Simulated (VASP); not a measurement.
Set up this calculation in VASP 6.6.1, as the native input.

```yaml
Task: single point
Functional: PBE
Potentials_or_basis: VASP PAW PBE potentials, release 64 (Cs_sv, B)
Cutoff: 500 eV
k_mesh: 6 × 6 × 6
Occupations: gaussian, width 0.1 eV
Spin: no spin polarisation
Dipole_correction: no
Further_INCAR_settings: ALGO = Normal; EDIFF = 1e-06; NBANDS = 21
```

The structure of CsB5 lies in POSCAR:

```
CsB5
1.0
    5.1267238846      0.0000000000      0.0000000000
   -2.5633619423      4.4398731222      0.0000000000
    0.0000000000      0.0000000000      2.9020838857
Cs B
1 5
Direct
    0.0000000000      0.0000000000      0.0000000000
    0.5000000000      0.0000000000      0.5000000000
    0.5000000000      0.5000000000      0.5000000000
    0.0000000000      0.5000000000      0.5000000000
    0.3333333333      0.6666666667      0.0000000000
    0.6666666667      0.3333333333      0.0000000000
```

The cell was generated, and may not be a known phase.

These files were run (other wordings do the same):

INCAR

```
SYSTEM = CsB5
ALGO = Normal ; EDIFF = 1E-6
ENCUT = 500 ; GGA = PE
GGA_COMPAT = .False. ; ISIF = 2
ISMEAR = 0 ; LASPH = .True.
LCHARG = .False. ; LREAL = .False.
LWAVE = .False. ; NBANDS = 21
NELM = 120 ; PREC = Accurate
SIGMA = 0.1
```

KPOINTS

```
k-points
0
Gamma
  6 6 6
  0 0 0
```

Potentials or basis: VASP PAW PBE potentials, release 64 (Cs_sv, B).

The run is started by

```console
$ cat potpaw_PBE.64/Cs_sv/POTCAR potpaw_PBE.64/B/POTCAR > POTCAR
$ mpirun -np 1 vasp_std > vasp.out
```

It gave:

```
Pressure               : 1.0 GPa
Band gap on the k mesh : zero (bands 12 and 13 overlap by 5.58 eV)
```

Caveat: the k points lie up to 0.36 Å⁻¹ apart, too coarse for converged energies and pressures of a metal; spin-orbit coupling is left out, which moves the levels of the heavy elements.

Run time: 27 s on 1 thread of Intel(R) Xeon(R) Processor (Emerald Rapids) (shared host), peak memory 0.19 GiB.
